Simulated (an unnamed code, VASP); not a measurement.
**Two plane-wave programs on K**

```xyz
2
Lattice="4.7624 0.0000 0.0000 -2.3812 4.1244 0.0000 0.0000 0.0000 7.8300" Properties=species:S:1:pos:R:3 pbc="T T T"
K     2.3403    1.3844    5.8969
K    -0.0278    2.7266    1.9360
```

Change from the starting cell: atoms moved at random, drawn with an rms of 0.05 Å.

Alike in both runs: task single point; functional PBE; k mesh 7 × 7 × 4; occupations fermi-dirac, width 0.05 eV; no spin polarisation.

|  | VASP | unnamed code |
| --- | --- | --- |
| version | VASP 6.6.1 | unnamed code |
| potentials or method | VASP PAW PBE potentials, release 64 (K_sv) | unnamed-code PAW |
| plane-wave cutoff (eV) | 520 | 420 |
| valence electrons in the cell | 18 | 18 |

|  | VASP | unnamed code | unnamed code less VASP |
| --- | --- | --- | --- |
| gap on the k mesh at the Fermi level (eV) | none | none | - |
| pressure (GPa) | -0.1 | -0.1 | +0.01 |
| rms of the force components (eV/Å) | 0.009 | 0.010 | +0.0003 |

Atom by atom the forces differ by 0.000 eV/Å (rms over components). A gap of «none» marks a metal or a gap that the smearing closes.

How long it took:

- unnamed code: 4 s of wall time on 2 threads of an Arm Neoverse V2, started by `dft run input.yaml --threads 2 --pin off --max-ram 5120MiB --backend cpu --events-out ev --progress --plain --runs-dir out`.

Each run was timed once on a host shared with other jobs, which can slow it. A run may also have computed things that aren't shown. The unnamed code was a development build. These times show the scale of the cost.
